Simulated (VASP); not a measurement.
# Ta3H in VASP: further runs, part 2 of 2

VASP 6.6.1. The steps go on from the part before.

### 3 Single point, LDA

Input file INCAR:

```
ALGO = Normal
DIPOL = 0.5 0.5 0.326
EDIFF = 1E-6
ENCUT = 520
IDIPOL = 3
ISIF = 2
ISMEAR = 0
LASPH = True
LCHARG = True
LDIPOL = True
LELF = True
LREAL = False
LVACPOTAV = True
LVHAR = True
LWAVE = False
NBANDS = 44
NELM = 60
PREC = Accurate
SIGMA = 0.1
```

Input file KPOINTS:

```
k-points
0
Gamma
  6 6 1
```

Input file POSCAR:

```
Ta3H
1.0
    4.6002247492      0.0000000000      0.0000000000
   -2.3001123746      3.9839114959      0.0000000000
    0.0000000000      0.0000000000     22.4017722044
Ta H
6 2
Direct
    0.6666666667      0.3333333333      0.1785573018
    0.3333333333      0.6666666667      0.2204743848
    0.0000000000      0.0000000000      0.2623914678
    0.6666666667      0.3333333333      0.3016814391
    0.3333333333      0.6666666667      0.3385386112
    0.0000000000      0.0000000000      0.3750494438
    0.2626846112      0.6666666667      0.4665600609
    0.4039820555      0.6666666667      0.4665600609
```

Potentials or basis: VASP PAW LDA potentials, release 64 (Ta_pv, H).

The run is started by

```
$ cat potpaw_LDA.64/Ta_pv/POTCAR potpaw_LDA.64/H/POTCAR > POTCAR
$ mpirun -np 1 vasp_std > vasp.out
```

OUTCAR:

```text
EDIFF = 1E-6
   ENCUT = 520
   ISIF = 2
   ISMEAR = 0
   LASPH = True
   LREAL = False
   NELM = 60
   PREC = Accurate

 ion  position               nearest neighbor table
   1  0.667  0.333  0.179-   4 2.76   2 2.82   2 2.82   2 2.82   3 3.25   3 3.25   3 3.25
   2  0.333  0.667  0.220-   5 2.64   1 2.82   3 2.82   1 2.82   3 2.82   3 2.82   1 2.82   4 3.22
                             4 3.22   4 3.22
   3  0.000  0.000  0.262-   6 2.52   4 2.80   4 2.80   4 2.80   2 2.82   2 2.82   2 2.82   5 3.16
                             5 3.16   5 3.16   1 3.25   1 3.25   1 3.25
   4  0.667  0.333  0.302-   1 2.76   5 2.78   5 2.78   5 2.78   3 2.80   3 2.80   3 2.80   6 3.12
                             6 3.12   6 3.12   2 3.22   2 3.22   2 3.22
   5  0.333  0.667  0.339-   2 2.64   6 2.78   6 2.78   6 2.78   4 2.78   4 2.78   4 2.78   3 3.16
                             3 3.16   3 3.16
   6  0.000  0.000  0.375-   3 2.52   5 2.78   5 2.78   5 2.78   4 3.12   4 3.12   4 3.12
   7  0.263  0.667  0.467-   8 0.65
   8  0.404  0.667  0.467-   7 0.65

  LATTYP: Found a hexagonal cell.
 ALAT       =     4.6002247492
 C/A-ratio  =     4.8697125523

  Lattice vectors:

 A1 = (   4.6002247492,   0.0000000000,   0.0000000000)
 A2 = (  -2.3001123746,   3.9839114959,   0.0000000000)
 A3 = (   0.0000000000,   0.0000000000,  22.4017722044)

Analysis of symmetry for initial positions (statically):
=====================================================================
 Subroutine PRICEL returns:
 Original cell was already a primitive cell.

 Routine SETGRP: Setting up the symmetry group for a
 hexagonal supercell.

 Subroutine GETGRP returns: Found  2 space group operations
 (whereof  2 operations were pure point group operations)
 out of a pool of 24 trial point group operations.

The static configuration has the point symmetry C_1h.

Analysis of symmetry for dynamics (positions and initial velocities):
=====================================================================
 Subroutine PRICEL returns:
 Original cell was already a primitive cell.

 Routine SETGRP: Setting up the symmetry group for a
 hexagonal supercell.

 Subroutine GETGRP returns: Found  2 space group operations
 (whereof  2 operations were pure point group operations)
 out of a pool of 24 trial point group operations.

The dynamic configuration has the point symmetry C_1h.

 Subroutine INISYM returns: Found  2 space group operations
 (whereof  2 operations are pure point group operations),
 and found     1 'primitive' translations

----------------------------------------------------------------------------------------

                                     Primitive cell

  volume of cell :     410.5548

  direct lattice vectors                    reciprocal lattice vectors
     4.600224749  0.000000000  0.000000000     0.217380683  0.125504796  0.000000000
    -2.300112375  3.983911496  0.000000000     0.000000000  0.251009592  0.000000000
     0.000000000  0.000000000 22.401772204     0.000000000  0.000000000  0.044639325

  length of vectors
     4.600224749  4.600224749 22.401772204     0.251009592  0.251009592  0.044639325

  position of ions in fractional coordinates (direct lattice)
     0.666666667  0.333333333  0.178557302
     0.333333333  0.666666667  0.220474385
     0.000000000  0.000000000  0.262391468
     0.666666667  0.333333333  0.301681439
     0.333333333  0.666666667  0.338538611
[... 54 lines left out ...]
  0.500000  0.333333  0.000000      4.000000
  0.333333  0.333333  0.000000      2.000000
   k-points           NKPTS =     13   k-points in BZ     NKDIM =     13   number of bands    NBANDS=     44
   number of dos      NEDOS =    301   number of ions     NIONS =      8
   total plane-waves  NPLWV = 217728
   dimension x,y,z NGX =    36 NGY =   36 NGZ =  168
   dimension x,y,z NGXF=    72 NGYF=   72 NGZF=  336
   ions per type =               6   2
   NGX,Y,Z   is equivalent  to a cutoff of  13.01, 13.01, 12.47 a.u.
   NGXF,Y,Z  is equivalent  to a cutoff of  26.02, 26.02, 24.93 a.u.
 SYSTEM =  unknown system
   PREC   = accura    normal or accurate (medium, high low for compatibility)
   ISTART =      0    job   : 0-new  1-cont  2-samecut
   ICHARG =      2    charge: 1-file 2-atom 10-const
   ISPIN  =      1    spin polarized calculation?
   LNONCOLLINEAR =      F non collinear calculations
   LSORBIT =      F    spin-orbit coupling
   LASPH  =      T    aspherical Exc in radial PAW
   ENCUT  =  520.0 eV  38.22 Ry    6.18 a.u.   8.55  8.55 41.65*2*pi/ulx,y,z
   NELM   =     60;   NELMIN=  2; NELMDL= -5     # of ELM steps
   EDIFF  = 0.1E-05   stopping-criterion for ELM
   LREAL  =      F    real-space projection
[... 7 lines left out ...]
   TEBEG  =    0.0;   TEEND  =   0.0 temperature during run
   PSTRESS=    0.0 pullay stress
   NELECT =      68.0000    total number of electrons
   NUPDOWN=      -1.0000    fix difference up-down
   EMIN   =  10.00;   EMAX   =-10.00  energy-range for DOS
   EFERMI =   0.00;   METHOD = LEGACY
   ISMEAR =     0;   SIGMA  =   0.10  broadening in eV -4-tet -1-fermi 0-gaus
   EFERMI_NEDOS =   21; number of points for ismear=-14 and -15
   IALGO  =     38    algorithm
   IMIX   =      4    mixing-type and parameters
     AMIX     =   0.40;   BMIX     =  1.00
     AMIX_MAG =   1.60;   BMIX_MAG =  1.00
  volume/ion in A,a.u.               =      51.32       346.32
  Fermi-wavevector in a.u.,A,eV,Ry     =   0.899057  1.698972 10.997647  0.808304
  Thomas-Fermi vector in A             =   2.021844
   LORBIT       =      0    0 simple, 1 ext, 2 COOP (PROOUT), +10 PAW based schemes
   GGA     = CA    functional components
   LHFCALC =     F    Hartree Fock is set to
   AEXX    =    0.0000 exact exchange contribution
   IVDW    =     0    specifies the selected vdW correction
   LEPSILON=     F    determine dielectric tensor
   LRPA    =     F    only Hartree local field effects (RPA)
 non-spin polarized calculation
 Gauss-broadening in eV      SIGMA  =   0.10
  energy-cutoff  :      520.00
  volume of cell :      410.55
 maximum number of plane-waves:     11105
 NGX is ok and might be reduce to    36

 dipolmoment           0.000000      0.000000      0.248249 electrons x Angstroem

 number of electron      68.0000007 magnetization

 dipolmoment           0.000000      0.000000     -0.036758 electrons x Angstroem

 Free energy of the ion-electron system (eV)
  ---------------------------------------------------
  ext. energy  EPLUGINS =         0.00000000
  ---------------------------------------------------
  free energy    TOTEN  =       -75.99424213 eV

  energy without entropy =      -75.97222285  energy(sigma->0) =      -75.98323249

 E-fermi :  -0.9639     XC(G=0):  -4.5444

 val. band max:       -1.0171060666   @ k =   0.3333   0.3333   0.0000
 cond. band min:      -0.9340007758   @ k =   0.3333   0.3333   0.0000
 fundamental gap:      0.0831052908
 Fermi energy:        -0.9638774172

 k-point     1 :       0.0000    0.0000    0.0000
  band No.  band energies     occupation
      1     -35.4353      2.00000
      2     -35.3487      2.00000
      3     -35.1256      2.00000
      4     -35.1238      2.00000
      5     -34.9936      2.00000
      6     -34.9935      2.00000
[... 600 lines left out ...]
     43       0.9889      0.00000
     44       1.6226      0.00000

------------------------ aborting loop because EDIFF is reached ----------------------------------------

  FORCE on cell =-STRESS in cart. coord.  units (eV):
  Direction    XX          YY          ZZ          XY          YZ          ZX
  --------------------------------------------------------------------------------------
  -------------------------------------------------------------------------------------
  Total       -0.8982442     -4.7379008     -2.9504764      0.0000000     -0.0864404      0.0000000
  in kB       -3.5053703    -18.4895115    -11.5141431      0.0000000     -0.3373312      0.0000000
  external PRESSURE =     -11.1696750 kB  Pullay stress =       0.0000000 kB

 VOLUME and BASIS-vectors are now :
 -----------------------------------------------------------------------------
  energy-cutoff  :      520.00
  volume of cell :      410.55
      direct lattice vectors                 reciprocal lattice vectors
     4.600224749  0.000000000  0.000000000     0.217380683  0.125504796  0.000000000
    -2.300112375  3.983911496  0.000000000     0.000000000  0.251009592  0.000000000
     0.000000000  0.000000000 22.401772204     0.000000000  0.000000000  0.044639325

 POSITION                                       TOTAL-FORCE (eV/Angst)
 -----------------------------------------------------------------------------------
      2.30011      1.32797      4.00000         0.000000      0.007607      2.019095
     -0.00000      2.65594      4.93902         0.000000      0.000381     -0.361993
      0.00000      0.00000      5.87803        -0.000000     -0.003955     -1.895025
      2.30011      1.32797      6.75820         0.000000     -0.001250      0.185118
     -0.00000      2.65594      7.58386         0.000000      0.018573      0.073014
      0.00000      0.00000      8.40177         0.000000      0.002277     -0.177820
     -0.32500      2.65594     10.45177        -5.944650     -0.011816      0.078806
      0.32500      2.65594     10.45177         5.944650     -0.011816      0.078806
 -----------------------------------------------------------------------------------
    total drift:                               -0.000000      0.000005      0.000559

  FREE ENERGIE OF THE ION-ELECTRON SYSTEM (eV)
  ---------------------------------------------------
  free  energy   TOTEN  =       -75.9942421303 eV

  energy  without entropy=      -75.9722228509  energy(sigma->0) =      -75.98323249

 vacuum level on the upper side and lower side of the slab         2.398         2.762
```

Wall time 5.5 min (1 thread of Intel Xeon 6975P-C (Granite Rapids), shared host); peak memory 0.48 GiB.

Results:

* Free energy: -75.9942 eV
* Largest force: 5.945 eV/Å
* Band gap on the k mesh: 0.01 eV (least direct gap 0.13 eV)

Forces in eV/Å, atoms in the order of the input:
```
Ta   0.000  0.008  2.019
Ta   0.000  0.000 -0.362
Ta   0.000 -0.004 -1.895
Ta   0.000 -0.001  0.185
Ta   0.000  0.019  0.073
Ta   0.000  0.002 -0.178
H   -5.945 -0.012  0.079
H    5.945 -0.012  0.079
```

Levels at points of the mesh, in eV from the valence-band top:
```
           k point  band 32  band 33  band 34  band 35  band 36  band 37
(0.00, 0.00, 0.00)    -0.91    -0.29    -0.28     0.24     0.28     0.29
(0.50, 0.00, 0.00)    -0.89    -0.35    -0.22     0.18     0.46     1.03
(0.00, 0.50, 0.00)    -0.89    -0.34    -0.23     0.22     0.46     1.05
```

Caveat: the smearing spreads over this small gap; spin-orbit coupling is left out, which moves the levels of the heavy elements.

### 4 Single point, LDA

Input file INCAR:

```
SYSTEM = Ta3H
PREC = Accurate
ENCUT = 520
EDIFF = 1E-7
ISMEAR = 0
SIGMA = 0.1
LREAL = .False.
LASPH = .True.
NELM = 80
ALGO = Normal
ISIF = 2
LWAVE = .False.
LCHARG = .False.
LDIPOL = .True.
IDIPOL = 3
DIPOL = 0.5 0.5 0.337
GGA = CA
NBANDS = 44
```

Input file KPOINTS:

```
Automatic mesh
0
Gamma
  6 6 1
  0 0 0
```

Edit POSCAR of step 3 so:

```diff
@@ -14,3 +14,3 @@
     0.0000000000      0.0000000000      0.3750494438
-    0.2626846112      0.6666666667      0.4665600609
-    0.4039820555      0.6666666667      0.4665600609
+    0.2626846112      0.6666666667      0.5089674201
+    0.4039820555      0.6666666667      0.5089674201
```

Potentials or basis: VASP PAW LDA potentials, release 64 (Ta_pv, H).

The run is started by

```
$ cat potpaw_LDA.64/Ta_pv/POTCAR potpaw_LDA.64/H/POTCAR > POTCAR
$ mpirun -np 1 vasp_std > vasp.out
```

OUTCAR:

```text
SYSTEM = Ta3H
   PREC = Accurate
   ENCUT = 520
   EDIFF = 1E-7
   ISMEAR = 0
   LREAL = .False.
   LASPH = .True.
   NELM = 80
   ISIF = 2
   GGA = CA

 ion  position               nearest neighbor table
   1  0.667  0.333  0.179-   4 2.76   2 2.82   2 2.82   2 2.82   3 3.25   3 3.25   3 3.25
   2  0.333  0.667  0.220-   5 2.64   1 2.82   3 2.82   1 2.82   3 2.82   3 2.82   1 2.82   4 3.22
                             4 3.22   4 3.22
   3  0.000  0.000  0.262-   6 2.52   4 2.80   4 2.80   4 2.80   2 2.82   2 2.82   2 2.82   5 3.16
[... 825 lines left out ...]
  in kB       -6.2974367    -20.4888407    -12.6653507      0.0000000     -0.1116698      0.0000000
  external PRESSURE =     -13.1505427 kB  Pullay stress =       0.0000000 kB

 VOLUME and BASIS-vectors are now :
 -----------------------------------------------------------------------------
  energy-cutoff  :      520.00
  volume of cell :      410.55
      direct lattice vectors                 reciprocal lattice vectors
     4.600224749  0.000000000  0.000000000     0.217380683  0.125504796  0.000000000
    -2.300112375  3.983911496  0.000000000     0.000000000  0.251009592  0.000000000
     0.000000000  0.000000000 22.401772204     0.000000000  0.000000000  0.044639325

 POSITION                                       TOTAL-FORCE (eV/Angst)
 -----------------------------------------------------------------------------------
      2.30011      1.32797      4.00000         0.000000      0.001204      2.061493
     -0.00000      2.65594      4.93902         0.000000     -0.000106     -0.256451
      0.00000      0.00000      5.87803         0.000000     -0.001267     -2.016662
      2.30011      1.32797      6.75820         0.000000      0.001193      0.061467
     -0.00000      2.65594      7.58386         0.000000      0.003272      0.037995
      0.00000      0.00000      8.40177         0.000000      0.003124      0.098238
     -0.32500      2.65594     11.40177        -5.612776     -0.003710      0.006960
      0.32500      2.65594     11.40177         5.612776     -0.003710      0.006960
 -----------------------------------------------------------------------------------
    total drift:                               -0.000000      0.000004      0.000292

  FREE ENERGIE OF THE ION-ELECTRON SYSTEM (eV)
  ---------------------------------------------------
  free  energy   TOTEN  =       -76.0832640214 eV

  energy  without entropy=      -76.0617352633  energy(sigma->0) =      -76.07249964

 vacuum level on the upper side and lower side of the slab         2.564         2.515
```

OSZICAR:

```text
N       E                     dE             d eps       ncg     rms          rms(c)
DAV:   1     0.494110593526E+03    0.49411E+03   -0.36995E+04  1496   0.129E+03
DAV:   2    -0.547675544586E+02   -0.54888E+03   -0.53403E+03  1376   0.328E+02
DAV:   3    -0.830744091295E+02   -0.28307E+02   -0.27252E+02  1364   0.645E+01
[... 26 lines left out ...]
DAV:  30    -0.760832627764E+02   -0.10084E-05   -0.49768E-08   904   0.809E-04    0.369E-04
DAV:  31    -0.760832634792E+02   -0.70280E-06   -0.37291E-08   872   0.750E-04    0.138E-04
DAV:  32    -0.760832638011E+02   -0.32190E-06   -0.12808E-08   880   0.445E-04    0.105E-04
DAV:  33    -0.760832639489E+02   -0.14777E-06   -0.95119E-09   860   0.379E-04    0.895E-05
DAV:  34    -0.760832640214E+02   -0.72459E-07   -0.41788E-09   832   0.241E-04
   1 F= -.76083264E+02 E0= -.76072500E+02  d E =-.215288E-01
```

stdout:

```text
POSCAR found type information on POSCAR TaH
 POSCAR found :  2 types and       8 ions
 scaLAPACK will be used
 LDA part: xc-table for (Slater(with rela. corr.)+CA(PZ))
 , standard interpolation
 POSCAR, INCAR and KPOINTS ok, starting setup
 FFT: planning ... GRIDC
 FFT: planning ... GRID_SOFT
 FFT: planning ... GRID
 WAVECAR not read
 entering main loop
```

Run time: 6.9 min. Hardware: 1 thread of Intel Xeon 6975P-C (Granite Rapids), shared host; peak memory 0.48 GiB.

What came out:

```
Free energy            : -76.0833 eV
Largest force          : 5.613 eV/Å
Band gap on the k mesh : 0.06 eV (least direct gap 0.11 eV)
```

Forces on the atoms (eV/Å):
```
Ta   0.000  0.001  2.061
Ta   0.000  0.000 -0.256
Ta   0.000 -0.001 -2.017
Ta   0.000  0.001  0.061
Ta   0.000  0.003  0.038
Ta   0.000  0.003  0.098
H   -5.613 -0.004  0.007
H    5.613 -0.004  0.007
```

Caveat: the smearing spreads over this small gap; spin-orbit coupling is left out, which moves the levels of the heavy elements.

### 5 Single point, LDA

Input file INCAR:

```
  PREC = Accurate
  ENCUT = 520
  EDIFF = 1E-6
  ISMEAR = 0
  SIGMA = 0.1
  LREAL = False
  LASPH = True
  NELM = 60
  ALGO = Normal
  ISIF = 2
  LWAVE = False
  LCHARG = True
  LDIPOL = True
  IDIPOL = 3
  DIPOL = 0.5 0.5 0.316
  LELF = True
  LVHAR = True
  LVACPOTAV = True
  NBANDS = 44
```

Input file KPOINTS:

```
regular mesh
0
Gamma
  6 6 1
```

Edit POSCAR of step 4 so:

```diff
@@ -14,3 +14,3 @@
     0.0000000000      0.0000000000      0.3750494438
-    0.2626846112      0.6666666667      0.5089674201
-    0.4039820555      0.6666666667      0.5089674201
+    0.2518155770      0.6666666667      0.4237063085
+    0.4148510896      0.6666666667      0.4237063085
```

The run is started by

```
$ cat potpaw_LDA.64/Ta_pv/POTCAR potpaw_LDA.64/H/POTCAR > POTCAR
$ mpirun -np 1 vasp_std > vasp.out
```

Wall time 6.8 min (1 thread of Intel Xeon 6975P-C (Granite Rapids), shared host); peak memory 0.47 GiB.

The run converged. Its results:

- Free energy: -76.5335 eV
- Largest force: 3.669 eV/Å
- Band gap on the k mesh: zero (bands 34 and 35 overlap by 0.16 eV)

Forces in eV/Å, atoms in the order of the input:
```
Ta   0.000  0.031  1.854
Ta   0.000 -0.015 -1.078
Ta   0.000  0.001 -1.687
Ta   0.000 -0.089  0.060
Ta   0.000  0.140  0.442
Ta   0.000 -0.140  0.095
H   -3.666  0.036  0.158
H    3.666  0.036  0.158
```

Levels at points of the mesh, in eV from the Fermi level:
```csv
k point,band 31,band 32,band 33,band 34,band 35,band 36,band 37,band 38
"(0.00, 0.00, 0.00)",-1.12,-0.84,-0.52,-0.46,0.02,0.11,0.13,1.39
"(0.50, 0.00, 0.00)",-1.07,-0.89,-0.40,-0.10,0.04,0.61,0.77,1.15
"(0.00, 0.50, 0.00)",-1.11,-0.90,-0.46,-0.09,0.09,0.48,0.65,1.15
```

Caveat: spin-orbit coupling is left out, which moves the levels of the heavy elements.

### 6 Summary

```csv
cell,gap on the mesh (eV),largest force (eV/Å)
"as given, atomic positions A",none,7.14
"as given, atomic positions B",0.01,5.95
"as given, atomic positions C",0.06,5.61
"as given, atomic positions D",none,3.67
```

Alike in all rows: task single point; level LDA; potentials or basis VASP PAW LDA potentials, release 64 (Ta_pv, H); no spin polarisation; k mesh 6 × 6 × 1; cutoff (eV) 520; smearing gaussian 0.1 eV.

Caveats: spin-orbit coupling is left out, which moves the levels of the heavy elements; the smearing spreads over this small gap (at least some runs).

Total energies depend on the potentials used, so only differences within one code and one set of settings carry meaning.

The gap in the log of VASP goes by the Fermi energy; the results here count the filled bands.